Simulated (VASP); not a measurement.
# Mg2C in VASP: notebook

The runs below take Mg2C through single point, with PBE.

Program: VASP 6.6.1. These are calculated values, not measurements. Logs are shortened: lines on timing, memory, paths and dates and some standing lists are left out, and cuts for length are marked.

### 1 The cell of the first run

The cell holds a sheet with vacuum, 3 atoms: a = 3.548 Å, b = 3.548 Å, c = 28.030 Å, α = 90.00°, β = 90.00°, γ = 120.00°.

The cell was generated, and may not be a known phase.

### 2 Single point, PBE

Input file INCAR:

```
SYSTEM = Mg2C
ALGO = Normal ; DIPOL = 0.5 0.5 0.303
EDIFF = 1E-6 ; ENCUT = 520
GGA = PE ; GGA_COMPAT = .FALSE.
IDIPOL = 3 ; ISIF = 2
ISMEAR = 0 ; LASPH = .TRUE.
LCHARG = .FALSE. ; LDIPOL = .TRUE.
LREAL = .FALSE. ; LWAVE = .FALSE.
NBANDS = 11 ; NELM = 120
NELMDL = -8 ; PREC = Accurate
SIGMA = 0.1
```

Input file KPOINTS:

```
k-points
0
G
  6 6 1
  0 0 0
```

Input file POSCAR:

```
Mg2C
1.0
    3.5483990182      0.0000000000      0.0000000000
   -1.7741995091      3.0730036925      0.0000000000
    0.0000000000      0.0000000000     28.0296612000
Mg C
2 1
Direct
    0.3333333333      0.6666666667      0.2715479518
    0.6666666667      0.3333333333      0.3349524222
    0.0000000000      0.0000000000      0.3032501870
```

Potentials or basis: VASP PAW PBE potentials, release 64 (Mg, C).

Run with:

```bash
$ cat potpaw_PBE.64/Mg/POTCAR potpaw_PBE.64/C/POTCAR > POTCAR
$ mpirun -np 1 vasp_std > vasp.out
```

OUTCAR:

```text
SYSTEM = Mg2C
   EDIFF = 1E-6
   ENCUT = 520
   GGA = PE
   ISIF = 2
   ISMEAR = 0
   LASPH = .TRUE.
   LREAL = .FALSE.
   NELM = 120
   NELMDL = -8
   PREC = Accurate

 ion  position               nearest neighbor table
   1  0.333  0.667  0.272-   3 2.23   3 2.23   3 2.23   2 2.71   2 2.71   2 2.71
   2  0.667  0.333  0.335-   3 2.23   3 2.23   3 2.23   1 2.71   1 2.71   1 2.71
   3  0.000  0.000  0.303-   2 2.23   1 2.23   2 2.23   1 2.23   2 2.23   1 2.23

  LATTYP: Found a hexagonal cell.
 ALAT       =     3.5483990182
 C/A-ratio  =     7.8992416175

  Lattice vectors:

 A1 = (   3.5483990182,   0.0000000000,   0.0000000000)
 A2 = (  -1.7741995091,   3.0730036925,   0.0000000000)
 A3 = (   0.0000000000,   0.0000000000,  28.0296612000)

Analysis of symmetry for initial positions (statically):
=====================================================================
 Subroutine PRICEL returns:
 Original cell was already a primitive cell.

 Routine SETGRP: Setting up the symmetry group for a
 hexagonal supercell.

 Subroutine GETGRP returns: Found 12 space group operations
 (whereof  6 operations were pure point group operations)
 out of a pool of 24 trial point group operations.

The static configuration has the point symmetry C_3v.
 The point group associated with its full space group is D_3d.

Analysis of symmetry for dynamics (positions and initial velocities):
=====================================================================
 Subroutine PRICEL returns:
 Original cell was already a primitive cell.

 Routine SETGRP: Setting up the symmetry group for a
 hexagonal supercell.

 Subroutine GETGRP returns: Found 12 space group operations
 (whereof  6 operations were pure point group operations)
 out of a pool of 24 trial point group operations.

The dynamic configuration has the point symmetry C_3v.
 The point group associated with its full space group is D_3d.

 Subroutine INISYM returns: Found 12 space group operations
 (whereof  6 operations are pure point group operations),
 and found     1 'primitive' translations

----------------------------------------------------------------------------------------

                                     Primitive cell

  volume of cell :     305.6422

  direct lattice vectors                    reciprocal lattice vectors
     3.548399018  0.000000000  0.000000000     0.281817235  0.162707256  0.000000000
    -1.774199509  3.073003692  0.000000000     0.000000000  0.325414513  0.000000000
     0.000000000  0.000000000 28.029661200     0.000000000  0.000000000  0.035676493

[... 84 lines left out ...]
   IALGO  =     38    algorithm
   IMIX   =      4    mixing-type and parameters
     AMIX     =   0.40;   BMIX     =  1.00
     AMIX_MAG =   1.60;   BMIX_MAG =  1.00
  volume/ion in A,a.u.               =     101.88       687.53
  Fermi-wavevector in a.u.,A,eV,Ry     =   0.486072  0.918542  3.214590  0.236266
  Thomas-Fermi vector in A             =   1.486634
   LORBIT       =      0    0 simple, 1 ext, 2 COOP (PROOUT), +10 PAW based schemes
   GGA     = PE    functional components
   LHFCALC =     F    Hartree Fock is set to
   AEXX    =    0.0000 exact exchange contribution
   IVDW    =     0    specifies the selected vdW correction
   LEPSILON=     F    determine dielectric tensor
   LRPA    =     F    only Hartree local field effects (RPA)
 non-spin polarized calculation
 Gauss-broadening in eV      SIGMA  =   0.10
  energy-cutoff  :      520.00
  volume of cell :      305.64
 maximum number of plane-waves:      8337
 NGX is ok and might be reduce to    28
   NGX = 13   NGY = 13   NGZ =105

 dipolmoment           0.000000      0.000000     -0.000027 electrons x Angstroem

 number of electron       7.9999999 magnetization

 dipolmoment           0.000000      0.000000      0.000001 electrons x Angstroem

 Free energy of the ion-electron system (eV)
  ---------------------------------------------------
  ext. energy  EPLUGINS =         0.00000000
  ---------------------------------------------------
  free energy    TOTEN  =       -10.40243522 eV

  energy without entropy =      -10.39248597  energy(sigma->0) =      -10.39746059

 E-fermi :  -1.7479     XC(G=0):  -2.0340

 val. band max:       -1.8597268586   @ k =   0.1667   0.0000   0.0000
 cond. band min:      -1.6929821432   @ k =   0.1667   0.0000   0.0000
 fundamental gap:      0.1667447154
 Fermi energy:        -1.7479384773

 k-point     1 :       0.0000    0.0000    0.0000
  band No.  band energies     occupation
      1     -12.1076      2.00000
      2      -5.2815      2.00000
      3      -2.4059      2.00000
      4      -1.5950      0.03056
      5      -1.5950      0.03056
      6      -0.4538      0.00000
      7       0.7112      0.00000
      8       1.0432      0.00000
      9       1.1463      0.00000
     10       1.8808      0.00000
     11       2.1100      0.00000
[... 71 lines left out ...]
 k-point     7 :       0.3333    0.3333    0.0000
  band No.  band energies     occupation
      1     -10.4175      2.00000
      2      -4.9319      2.00000
      3      -4.9319      2.00000
      4      -2.6558      2.00000
      5       1.0393      0.00000
      6       1.0393      0.00000
      7       2.5289      0.00000
      8       2.5289      0.00000
      9       3.0228      0.00000
     10       4.3267      0.00000
     11       5.6328      0.00000

------------------------ aborting loop because EDIFF is reached ----------------------------------------

 vacuum level on the upper side and lower side of the slab       (xc-potential included)        -0.012        -0.012

  FORCE on cell =-STRESS in cart. coord.  units (eV):
  Direction    XX          YY          ZZ          XY          YZ          ZX
  --------------------------------------------------------------------------------------
  -------------------------------------------------------------------------------------
  Total        0.0423113      0.0423113     -0.0332985      0.0000000      0.0000000      0.0000000
  in kB        0.2217961      0.2217961     -0.1745508      0.0000000      0.0000000      0.0000000
  external PRESSURE =       0.0896805 kB  Pullay stress =       0.0000000 kB

 VOLUME and BASIS-vectors are now :
 -----------------------------------------------------------------------------
  energy-cutoff  :      520.00
  volume of cell :      305.64
      direct lattice vectors                 reciprocal lattice vectors
     3.548399018  0.000000000  0.000000000     0.281817235  0.162707256  0.000000000
    -1.774199509  3.073003692  0.000000000     0.000000000  0.325414513  0.000000000
     0.000000000  0.000000000 28.029661200     0.000000000  0.000000000  0.035676493

 POSITION                                       TOTAL-FORCE (eV/Angst)
 -----------------------------------------------------------------------------------
     -0.00000      2.04867      7.61140        -0.000000      0.000000      0.015362
      1.77420      1.02433      9.38860         0.000000     -0.000000     -0.015362
      0.00000      0.00000      8.50000        -0.000000      0.000000      0.000000
 -----------------------------------------------------------------------------------
    total drift:                               -0.000000      0.000000      0.000003

  FREE ENERGIE OF THE ION-ELECTRON SYSTEM (eV)
  ---------------------------------------------------
  free  energy   TOTEN  =       -10.4024352210 eV

  energy  without entropy=      -10.3924859682  energy(sigma->0) =      -10.39746059

 vacuum level on the upper side and lower side of the slab         0.923         0.923
```

OSZICAR:

```text
N       E                     dE             d eps       ncg     rms          rms(c)
DAV:   1     0.415579341247E+02    0.41558E+02   -0.21753E+03   154   0.441E+02
DAV:   2    -0.617149949299E+01   -0.47729E+02   -0.42675E+02   267   0.792E+01
DAV:   3    -0.154359876556E+02   -0.92645E+01   -0.92381E+01   214   0.407E+01
[... 19 lines left out ...]
DAV:  23    -0.104024216860E+02   -0.95383E-05   -0.11897E-06   202   0.411E-03    0.362E-03
DAV:  24    -0.104024322348E+02   -0.10549E-04   -0.21713E-06   174   0.490E-03    0.856E-04
DAV:  25    -0.104024340189E+02   -0.17841E-05   -0.10509E-07   183   0.103E-03    0.453E-04
DAV:  26    -0.104024351951E+02   -0.11761E-05   -0.74830E-08   188   0.369E-04    0.138E-04
DAV:  27    -0.104024352210E+02   -0.25911E-07   -0.59997E-09   168   0.305E-04
   1 F= -.10402435E+02 E0= -.10397461E+02  d E =-.994925E-02
```

stdout:

```text
POSCAR found type information on POSCAR MgC
 POSCAR found :  2 types and       3 ions
 scaLAPACK will be used
 LDA part: xc-table for (Slater+PW92), standard interpolation
 POSCAR, INCAR and KPOINTS ok, starting setup
 FFT: planning ... GRIDC
 FFT: planning ... GRID_SOFT
 FFT: planning ... GRID
 WAVECAR not read
 entering main loop
```

Wall time 55 s (1 thread of Intel Xeon 8481C, shared host); peak memory 0.4 GiB.

What came out:

```
Free energy            : -10.4024 eV
Largest force          : 0.015 eV/Å
Band gap on the k mesh : zero (bands 4 and 5 overlap by 0.10 eV)
```

Forces in eV/Å, atoms in the order of the input:
```
Mg   0.000  0.000  0.015
Mg   0.000  0.000 -0.015
C    0.000  0.000  0.000
```

(Part 1 of 2 ends here.)

The gap in the log of VASP goes by the Fermi energy; the results here count the filled bands.